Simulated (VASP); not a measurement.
# TaNb2O5 (I4/m) in VASP: single point with PBE

Aim: the single point of TaNb2O5 with PBE.

Program: VASP 6.6.1. These are calculated values, not measurements. Logs are shortened: lines on timing, memory, paths and dates and some standing lists are left out, and cuts for length are marked.

## (1) The cell of the first run

The typed cell holds 8 atoms: a = 5.750 Å, b = 5.750 Å, c = 5.750 Å, α = 99.33°, β = 99.33°, γ = 132.50°.

The cell was generated, and may not be a known phase.

## (2) Single point, PBE

The input, INCAR:

```
PREC     = Accurate       # precision mode
ENCUT    = 700            # plane-wave cutoff, eV
EDIFF    = 1E-6           # SCF threshold, eV
ISMEAR   = 0              # smearing method
SIGMA    = 0.15           # smearing width, eV
LREAL    = False          # projectors in reciprocal space
LASPH    = True           # aspherical terms in the spheres
NELM     = 120            # most SCF steps
ALGO     = Normal         # electronic algorithm
ISIF     = 2              # what is computed and relaxed
LWAVE    = False          # write WAVECAR
LCHARG   = False          # write CHGCAR
GGA      = PE             # functional
NBANDS   = 44             # bands
GGA_COMPAT= False
```

The input, KPOINTS:

```
regular mesh
0
Gamma
  3 3 3
```

The input, POSCAR:

```
TaNb2O5
1.0
   -3.7216157458      3.7216157458      2.3157664178
    3.7216157458     -3.7216157458      2.3157664178
    3.7216157458      3.7216157458     -2.3157664178
Ta Nb O
1 2 5
Direct
    0.0000000000      0.0000000000      0.0000000000
    0.2500000000      0.7500000000      0.5000000000
    0.7500000000      0.2500000000      0.5000000000
   -0.0006655393      0.7323392642      0.7316737249
    0.7323392642      1.0006655393      0.7330048036
    0.2676607358     -0.0006655393      0.2669951964
    1.0006655393      0.2676607358      0.2683262751
    0.5000000000      0.5000000000      0.0000000000
```

Potentials or basis: VASP PAW PBE potentials, release 64 (Ta_sv_GW, Nb_sv, O).

The run is started by

```bash
$ cat potpaw_PBE.64/Ta_sv_GW/POTCAR potpaw_PBE.64/Nb_sv/POTCAR potpaw_PBE.64/O/POTCAR > POTCAR
$ mpirun -np 1 vasp_std > vasp.out
```

OUTCAR:

```text
PREC = Accurate
   ENCUT = 700
   EDIFF = 1E-6
   ISMEAR = 0
   LREAL = False
   LASPH = True
   NELM = 120
   ISIF = 2
   GGA = PE

 ion  position               nearest neighbor table
   1  0.000  0.000  0.000-   5 1.99   6 1.99   4 1.99   7 1.99   8 2.32   8 2.32
   2  0.250  0.750  0.500-   7 2.08   4 2.08   5 2.08   6 2.08   3 2.32   3 2.32
   3  0.750  0.250  0.500-   4 2.08   7 2.08   6 2.08   5 2.08   2 2.32   2 2.32
   4  0.999  0.732  0.732-   1 1.99   3 2.08   2 2.08
   5  0.732  0.001  0.733-   1 1.99   2 2.08   3 2.08
   6  0.268  0.999  0.267-   1 1.99   3 2.08   2 2.08
   7  0.001  0.268  0.268-   1 1.99   2 2.08   3 2.08
   8  0.500  0.500  0.000-   1 2.32   1 2.32

  LATTYP: Found a body centered tetragonal cell.
 ALAT       =     7.4432314916
 C/A-ratio  =     0.6222475871

  Lattice vectors:

 A1 = (  -3.7216157458,   3.7216157458,   2.3157664178)
 A2 = (   3.7216157458,  -3.7216157458,   2.3157664178)
 A3 = (   3.7216157458,   3.7216157458,  -2.3157664178)

Analysis of symmetry for initial positions (statically):
=====================================================================
 Subroutine PRICEL returns:
 Original cell was already a primitive cell.

 Routine SETGRP: Setting up the symmetry group for a
 body centered tetragonal supercell.

 Subroutine GETGRP returns: Found  8 space group operations
 (whereof  8 operations were pure point group operations)
 out of a pool of 16 trial point group operations.

The static configuration has the point symmetry C_4h.

Analysis of symmetry for dynamics (positions and initial velocities):
=====================================================================
 Subroutine PRICEL returns:
 Original cell was already a primitive cell.

 Routine SETGRP: Setting up the symmetry group for a
 body centered tetragonal supercell.

 Subroutine GETGRP returns: Found  8 space group operations
 (whereof  8 operations were pure point group operations)
 out of a pool of 16 trial point group operations.

The dynamic configuration has the point symmetry C_4h.

 Subroutine INISYM returns: Found  8 space group operations
 (whereof  8 operations are pure point group operations),
 and found     1 'primitive' translations

----------------------------------------------------------------------------------------

                                     Primitive cell

  volume of cell :     128.2974

  direct lattice vectors                    reciprocal lattice vectors
    -3.721615746  3.721615746  2.315766418     0.000000000  0.134350248  0.215911241
     3.721615746 -3.721615746  2.315766418     0.134350248  0.000000000  0.215911241
     3.721615746  3.721615746 -2.315766418     0.134350248  0.134350248  0.000000000

  length of vectors
     5.750097531  5.750097531  5.750097531     0.254298354  0.254298354  0.189999943

  position of ions in fractional coordinates (direct lattice)
     0.000000000  0.000000000  0.000000000
     0.250000000  0.750000000  0.500000000
     0.750000000  0.250000000  0.500000000
     0.999334461  0.732339264  0.731673725
     0.732339264  0.000665539  0.733004804
     0.267660736  0.999334461  0.266995196
     0.000665539  0.267660736  0.268326275
     0.500000000  0.500000000  0.000000000

  ion indices of the primitive-cell ions
   primitive index   ion index
                 1           1
                 2           2
                 3           3
                 4           4
                 5           5
                 6           6
                 7           7
                 8           8

----------------------------------------------------------------------------------------

 KPOINTS: regular mesh

Automatic generation of k-mesh.
 Grid dimensions read from file:
 generate k-points for:    3    3    3

 Generating k-lattice:

  Cartesian coordinates                     Fractional coordinates (reciprocal lattice)
     0.000000000  0.044783416  0.071970414     0.333333333  0.000000000  0.000000000
     0.044783416  0.000000000  0.071970414     0.000000000  0.333333333  0.000000000
     0.044783416  0.044783416  0.000000000     0.000000000  0.000000000  0.333333333

  Length of vectors
     0.084766118  0.084766118  0.063333314

  Shift w.r.t. Gamma in fractional coordinates (k-lattice)
     0.000000000  0.000000000  0.000000000

 Subroutine IBZKPT returns following result:
 ===========================================

 Found      6 irreducible k-points:

 Following reciprocal coordinates:
            Coordinates               Weight
  0.000000  0.000000  0.000000      1.000000
  0.333333 -0.000000  0.000000      8.000000
  0.333333  0.333333  0.000000      8.000000
 -0.333333  0.333333  0.000000      4.000000
 -0.333333  0.333333  0.333333      4.000000
 -0.333333 -0.333333  0.333333      2.000000
   k-points           NKPTS =      6   k-points in BZ     NKDIM =      6   number of bands    NBANDS=     44
   number of dos      NEDOS =    301   number of ions     NIONS =      8
   total plane-waves  NPLWV = 125000
   dimension x,y,z NGX =    50 NGY =   50 NGZ =   50
   dimension x,y,z NGXF=   100 NGYF=  100 NGZF=  100
   ions per type =               1   2   5
   NGX,Y,Z   is equivalent  to a cutoff of  14.46, 14.46, 14.46 a.u.
   NGXF,Y,Z  is equivalent  to a cutoff of  28.91, 28.91, 28.91 a.u.
 SYSTEM =  unknown system
   PREC   = accura    normal or accurate (medium, high low for compatibility)
   ISTART =      0    job   : 0-new  1-cont  2-samecut
   ICHARG =      2    charge: 1-file 2-atom 10-const
   ISPIN  =      1    spin polarized calculation?
   LNONCOLLINEAR =      F non collinear calculations
   LSORBIT =      F    spin-orbit coupling
   LASPH  =      T    aspherical Exc in radial PAW
   ENCUT  =  700.0 eV  51.45 Ry    7.17 a.u.  12.40 12.40 12.40*2*pi/ulx,y,z
   NELM   =    120;   NELMIN=  2; NELMDL= -5     # of ELM steps
   EDIFF  = 0.1E-05   stopping-criterion for ELM
   LREAL  =      F    real-space projection
   EDIFFG = 0.1E-04   stopping-criterion for IOM
   NSW    =      0    number of steps for IOM
   IBRION =     -1    ionic relax: 0-MD 1-quasi-New 2-CG
   NFREE  =      0    steps in history (QN), initial steepest desc. (CG)
   ISIF   =      2    stress and relaxation
   ISYM   =      2    0-nonsym 1-usesym 2-fastsym
   POTIM  = 0.5000    time-step for ionic-motion
   TEBEG  =    0.0;   TEEND  =   0.0 temperature during run
   PSTRESS=    0.0 pullay stress
   NELECT =      69.0000    total number of electrons
   NUPDOWN=      -1.0000    fix difference up-down
   EMIN   =  10.00;   EMAX   =-10.00  energy-range for DOS
   EFERMI =   0.00;   METHOD = LEGACY
   ISMEAR =     0;   SIGMA  =   0.15  broadening in eV -4-tet -1-fermi 0-gaus
   EFERMI_NEDOS =   21; number of points for ismear=-14 and -15
   IALGO  =     38    algorithm
   IMIX   =      4    mixing-type and parameters
     AMIX     =   0.40;   BMIX     =  1.00
     AMIX_MAG =   1.60;   BMIX_MAG =  1.00
  volume/ion in A,a.u.               =      16.04       108.22
  Fermi-wavevector in a.u.,A,eV,Ry     =   1.331329  2.515846 24.115453  1.772436
  Thomas-Fermi vector in A             =   2.460348
   LORBIT       =      0    0 simple, 1 ext, 2 COOP (PROOUT), +10 PAW based schemes
   GGA     = PE    functional components
   LHFCALC =     F    Hartree Fock is set to
   AEXX    =    0.0000 exact exchange contribution
   IVDW    =     0    specifies the selected vdW correction
   LEPSILON=     F    determine dielectric tensor
   LRPA    =     F    only Hartree local field effects (RPA)
 non-spin polarized calculation
 Gauss-broadening in eV      SIGMA  =   0.15
  energy-cutoff  :      700.00
  volume of cell :      128.30
 maximum number of plane-waves:      5405
 NGX is ok and might be reduce to    50
   NGX = 25   NGY = 25   NGZ = 25

 number of electron      69.0000001 magnetization

 Free energy of the ion-electron system (eV)
  ---------------------------------------------------
  ext. energy  EPLUGINS =         0.00000000
  ---------------------------------------------------
  free energy    TOTEN  =       -72.32893025 eV

  energy without entropy =      -72.24870408  energy(sigma->0) =      -72.28881717

 E-fermi :   5.4681     XC(G=0):  -9.7561

 val. band max:        5.4462337576   @ k =   0.3333   0.3333   0.0000
 cond. band min:       5.4976630771   @ k =  -0.3333  -0.3333   0.3333
 fundamental gap:      0.0514293195
 Fermi energy:         5.4680826529

 k-point     1 :       0.0000    0.0000    0.0000
  band No.  band energies     occupation
      1     -64.8580      2.00000
      2     -50.8351      2.00000
      3     -49.9639      2.00000
      4     -31.2447      2.00000
      5     -31.2447      2.00000
      6     -31.2041      2.00000
[... 36 lines left out ...]
     43       8.8284      0.00000
     44       9.0616      0.00000

 k-point     2 :       0.3333   -0.0000    0.0000
  band No.  band energies     occupation
      1     -64.8580      2.00000
      2     -50.6322      2.00000
      3     -50.1977      2.00000
      4     -31.2446      2.00000
      5     -31.2441      2.00000
      6     -31.2109      2.00000
[... 36 lines left out ...]
     43       8.7796      0.00000
     44       9.1993      0.00000

 k-point     3 :       0.3333    0.3333    0.0000
  band No.  band energies     occupation
      1     -64.8580      2.00000
      2     -50.6322      2.00000
      3     -50.1977      2.00000
      4     -31.2443      2.00000
      5     -31.2441      2.00000
      6     -31.2109      2.00000
[... 36 lines left out ...]
     43       8.9640      0.00000
     44       8.9985      0.00000

 k-point     4 :      -0.3333    0.3333    0.0000
  band No.  band energies     occupation
      1     -64.8580      2.00000
      2     -50.8351      2.00000
      3     -49.9639      2.00000
      4     -31.2447      2.00000
      5     -31.2442      2.00000
      6     -31.2042      2.00000
[... 36 lines left out ...]
     43       8.3238      0.00000
     44       9.5572      0.00000

 k-point     5 :      -0.3333    0.3333    0.3333
  band No.  band energies     occupation
      1     -64.8580      2.00000
      2     -50.8351      2.00000
      3     -49.9639      2.00000
      4     -31.2450      2.00000
      5     -31.2446      2.00000
      6     -31.2042      2.00000
[... 36 lines left out ...]
     43       8.3366      0.00000
     44       9.4100      0.00000

 k-point     6 :      -0.3333   -0.3333    0.3333
  band No.  band energies     occupation
      1     -64.8580      2.00000
      2     -50.6322      2.00000
      3     -50.1977      2.00000
      4     -31.2447      2.00000
      5     -31.2447      2.00000
      6     -31.2109      2.00000
[... 36 lines left out ...]
     43       9.0699      0.00000
     44       9.6753      0.00000

------------------------ aborting loop because EDIFF is reached ----------------------------------------

  FORCE on cell =-STRESS in cart. coord.  units (eV):
  Direction    XX          YY          ZZ          XY          YZ          ZX
  --------------------------------------------------------------------------------------
  -------------------------------------------------------------------------------------
  Total        0.3952884      0.3952884      0.1284514     -0.0000000     -0.0000000      0.0000000
  in kB        4.9363605      4.9363605      1.6041010     -0.0000003     -0.0000000      0.0000000
  external PRESSURE =       3.8256073 kB  Pullay stress =       0.0000000 kB

 VOLUME and BASIS-vectors are now :
 -----------------------------------------------------------------------------
  energy-cutoff  :      700.00
  volume of cell :      128.30
      direct lattice vectors                 reciprocal lattice vectors
    -3.721615746  3.721615746  2.315766418     0.000000000  0.134350248  0.215911241
     3.721615746 -3.721615746  2.315766418     0.134350248  0.000000000  0.215911241
     3.721615746  3.721615746 -2.315766418     0.134350248  0.134350248  0.000000000

 POSITION                                       TOTAL-FORCE (eV/Angst)
 -----------------------------------------------------------------------------------
      0.00000      0.00000      0.00000         0.000000     -0.000000      0.000000
      3.72162     -0.00000      1.15788         0.000000     -0.000000      0.000000
     -0.00000      3.72162      1.15788        -0.000000      0.000000     -0.000000
      1.72935      3.71666      2.31577        -0.024138      0.002969      0.000000
      0.00495      5.45097     -0.00000        -0.002969     -0.024138      0.000000
      3.71666     -1.72935      2.31577         0.002969      0.024138      0.000000
      1.99226      0.00495      0.00000         0.024138     -0.002969     -0.000000
      0.00000      0.00000      2.31577         0.000000     -0.000000      0.000000
 -----------------------------------------------------------------------------------
    total drift:                               -0.000000     -0.000000     -0.000000

  FREE ENERGIE OF THE ION-ELECTRON SYSTEM (eV)
  ---------------------------------------------------
  free  energy   TOTEN  =       -72.3289302524 eV

  energy  without entropy=      -72.2487040800  energy(sigma->0) =      -72.28881717
```

Run time: 3.9 min. Hardware: 1 thread of AMD EPYC, shared host; peak memory 0.34 GiB.

Results:

| Quantity | Value |
| --- | --- |
| Free energy | -72.3289 eV |
| Pressure | 0.4 GPa |
| Largest force | 0.024 eV/Å |
| Band gap on the k mesh | zero (an odd number of electrons rules out a gap without spin polarisation) |

Forces in eV/Å, atoms in the order of the input:
```
Ta   0.000  0.000  0.000
Nb   0.000  0.000  0.000
Nb   0.000  0.000  0.000
O   -0.024  0.003  0.000
O   -0.003 -0.024  0.000
O    0.003  0.024  0.000
O    0.024 -0.003  0.000
O    0.000  0.000  0.000
```

Stress tensor (GPa, compression positive):
```
0.49 0.00 0.00
0.00 0.49 0.00
0.00 0.00 0.16
```

Caveat: the k points lie up to 0.53 Å⁻¹ apart, too coarse for converged energies and pressures of a metal; spin-orbit coupling is left out, which moves the levels of the heavy elements; an odd number of electrons without spin polarisation forces a metal; a magnetic or distorted state may lie lower.

The gap in the log of VASP goes by the Fermi energy; the results here count the filled bands.